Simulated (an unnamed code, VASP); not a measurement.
# Two plane-wave programs on Li27ClF26

```
CELL_PARAMETERS angstrom
0.00000 6.04200 6.04200
6.04200 0.00000 6.04200
6.04200 6.04200 0.00000
ATOMIC_POSITIONS crystal
Li 0.00000 0.00000 0.00000
Li 0.00000 0.00000 0.33333
Li 0.00000 0.00000 0.66667
Li 0.00000 0.33333 0.00000
Li 0.00000 0.33333 0.33333
Li 0.00000 0.33333 0.66667
Li 0.00000 0.66667 0.00000
Li 0.00000 0.66667 0.33333
Li 0.00000 0.66667 0.66667
Li 0.33333 0.00000 0.00000
Li 0.33333 0.00000 0.33333
Li 0.33333 0.00000 0.66667
Li 0.33333 0.33333 0.00000
Li 0.33333 0.33333 0.33333
Li 0.33333 0.33333 0.66667
Li 0.33333 0.66667 0.00000
Li 0.33333 0.66667 0.33333
Li 0.33333 0.66667 0.66667
Li 0.66667 0.00000 0.00000
Li 0.66667 0.00000 0.33333
Li 0.66667 0.00000 0.66667
Li 0.66667 0.33333 0.00000
Li 0.66667 0.33333 0.33333
Li 0.66667 0.33333 0.66667
Li 0.66667 0.66667 0.00000
Li 0.66667 0.66667 0.33333
Li 0.66667 0.66667 0.66667
Cl 0.16667 0.16667 0.16667
F 0.16667 0.16667 0.50000
F 0.16667 0.16667 0.83333
F 0.16667 0.50000 0.16667
F 0.16667 0.50000 0.50000
F 0.16667 0.50000 0.83333
F 0.16667 0.83333 0.16667
F 0.16667 0.83333 0.50000
F 0.16667 0.83333 0.83333
F 0.50000 0.16667 0.16667
F 0.50000 0.16667 0.50000
F 0.50000 0.16667 0.83333
F 0.50000 0.50000 0.16667
F 0.50000 0.50000 0.50000
F 0.50000 0.50000 0.83333
F 0.50000 0.83333 0.16667
F 0.50000 0.83333 0.50000
F 0.50000 0.83333 0.83333
F 0.83333 0.16667 0.16667
F 0.83333 0.16667 0.50000
F 0.83333 0.16667 0.83333
F 0.83333 0.50000 0.16667
F 0.83333 0.50000 0.50000
F 0.83333 0.50000 0.83333
F 0.83333 0.83333 0.16667
F 0.83333 0.83333 0.50000
F 0.83333 0.83333 0.83333
```

Alike in both runs: task electric field gradients; functional PBE; k mesh 3 × 3 × 3; occupations fermi-dirac, width 0.01 eV; no spin polarisation.

```csv
,VASP,unnamed code
version,VASP 6.6.1,unnamed code
potentials or method,"VASP PAW PBE potentials, release 64 (Li_sv, Cl, F)","plane-wave PAW, scalar-relativistic"
plane-wave cutoff (eV),520,420
valence electrons in the cell,270,270
```

|  | VASP | unnamed code | unnamed code less VASP |
| --- | --- | --- | --- |
| gap on the k mesh at the Fermi level (eV) | 8.74 | 8.74 | +0.002 |
| rms of the force components (eV/Å) | 0.366 | 0.359 | -0.0064 |
| size of Vzz on the site where it differs most (V/Å²) | 1.4 | 0.5 | -0.89 |

Atom by atom the forces differ by 0.007 eV/Å (rms over components).

Noted on VASP's run: the cutoff is under 1.25 times that of the potentials, so the pressure is a little rough.

How long it took:

- unnamed code: 15 s of wall time on 1 thread of an AMD EPYC 9R45 (Zen 5), started by `dft run input.yaml --threads 1 --pin off --max-ram 3072MiB --backend cpu --events-out ev --progress --plain --runs-dir out`.

Each run was timed once on a host shared with other jobs, which can slow it. A time includes anything else that the run computed. The unnamed code was a development build. These times show the scale of the cost.
